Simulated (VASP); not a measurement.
Runs of VASP 6.6.1 on C. The cells are those of the table. 

```tsv
cell	gap on the mesh (eV)	pressure (GPa)	largest force (eV/Å)
a = 2.459, b = 3.891, c = 10.549 Å, angles 83.0, 88.9, 108.3°, 10 atoms	none	(a)	6.84
a = 2.459, b = 3.891, c = 10.514 Å, angles 84.4, 94.5, 108.3°, 10 atoms	-	-1.2	5.95
a = 2.459, b = 3.891, c = 10.551 Å, angles 91.5, 82.2, 108.3°, 10 atoms	none	-2.4	2.93
a = 2.459, b = 3.891, c = 10.471 Å, angles 90.1, 86.7, 108.3°, 10 atoms	none	-2.2	1.25
```

Alike in all rows: task single point; level PBEsol; potentials or basis VASP PAW PBE potentials, release 64 (C); no spin polarisation; k mesh 11 × 7 × 3; cutoff (eV) 520; smearing gaussian 0.05 eV.

Task: Estimate the missing entries.

Result: (a) 3.8.

Caveats: the PAW data sets were made with another functional, which shifts forces and pressure a little; this functional lacks dispersion, which binds layers or chains, so the pressure and a relaxed spacing across them are unreliable (at least some runs); the stress differs along the axes, from -19 to 30 GPa (at least some runs); the stress differs along the axes, from -7 to 9 GPa (at least some runs); the stress differs along the axes, from -9 to 2 GPa (at least some runs); the stress differs along the axes, from -7 to 1 GPa (at least some runs).

A gap of «none» marks levels without a gap at the run's occupations.

Timing: 4 timed runs behind this (PBEsol single point; inputs of 10 atoms) needed 7.4 to 9.2 min of wall time each, on one MPI rank of virtual AMD Turin. Launch command: `mpirun -np 1 vasp_std > vasp.out`. The hosts were shared, so the times are rough.
